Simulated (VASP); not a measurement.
# Mo3Pb: relaxation of cell and atoms with PBE

Mo3Pb:

```
CELL_PARAMETERS angstrom
4.11280 0.00000 0.00000
0.00000 4.11280 0.00000
0.00000 0.00000 4.11280
ATOMIC_POSITIONS crystal
Mo 0.00000 0.50000 0.50000
Mo 0.50000 0.00000 0.50000
Mo 0.50000 0.50000 0.00000
Pb 0.00000 0.00000 0.00000
```

```
Program                : VASP 6.6.1
Task                   : relaxation of cell and atoms
Functional             : PBE
Potentials or basis    : VASP PAW PBE potentials, release 64 (Mo_sv, Pb_d)
Cutoff                 : 600 eV
k mesh                 : 12 × 12 × 12
Occupations            : gaussian, width 0.1 eV
Spin                   : no spin polarisation
Dipole correction      : no
Further INCAR settings : ALGO = Fast; EDIFF = 1e-06; IBRION = 2; EDIFFG = -0.01; NSW = 100; ISIF = 3
```

| Quantity | Value |
| --- | --- |
| Relaxed volume | 17.48 Å³/atom |
| Relaxed cell | a = 4.120 Å, b = 4.120 Å, c = 4.120 Å, α = 90.00°, β = 90.00°, γ = 90.00° |
| Space group after relaxing (to 0.1 Å) | Pm-3m (No. 221) |
| Energy gained by relaxing | 0.3 meV/atom |
| Ionic steps | 3 |
| Pressure after relaxing | 0.0 GPa |
| Band gap on the k mesh | zero (bands 28 and 29 overlap by 1.07 eV) |

Step by step:
| step | energy change (eV) | largest force (eV/Å) | pressure (GPa) | volume (Å³) |
| --- | --- | --- | --- | --- |
| 1 | 0.0000 | 0.0000 | 1.00 | 69.57 |
| 2 | 0.0035 | 0.0000 | -1.99 | 70.67 |
| 3 | -0.0011 | 0.0000 | -0.01 | 69.93 |

Final structure:
```xyz
4
Lattice="4.1198 0.0000 0.0000 0.0000 4.1198 0.0000 0.0000 0.0000 4.1198" Properties=species:S:1:pos:R:3 pbc="T T T"
Mo    0.0000    2.0599    2.0599
Mo    2.0599    0.0000    2.0599
Mo    2.0599    2.0599    0.0000
Pb    0.0000    0.0000    0.0000
```

Levels at points of the mesh, in eV from the Fermi level:
```csv
k point,band 25,band 26,band 27,band 28,band 29,band 30,band 31,band 32
"(0.00, 0.00, 0.00)",-0.55,-0.55,-0.55,0.16,0.16,0.16,1.80,1.80
"(0.50, 0.00, 0.00)",-1.24,-1.22,-1.22,-0.62,-0.01,0.11,0.11,0.30
"(0.50, 0.50, 0.00)",-2.38,-1.09,-1.09,-0.29,-0.21,-0.21,0.36,0.67
"(0.50, 0.50, 0.50)",-1.57,-1.57,-1.57,0.13,0.13,0.13,0.70,0.78
```

Run time: 4.1 min on 1 thread of Intel(R) Xeon(R) 6975P-C (Granite Rapids) (shared host), peak memory 0.36 GiB.

Caveat: spin-orbit coupling is left out, which moves the levels of the heavy elements.
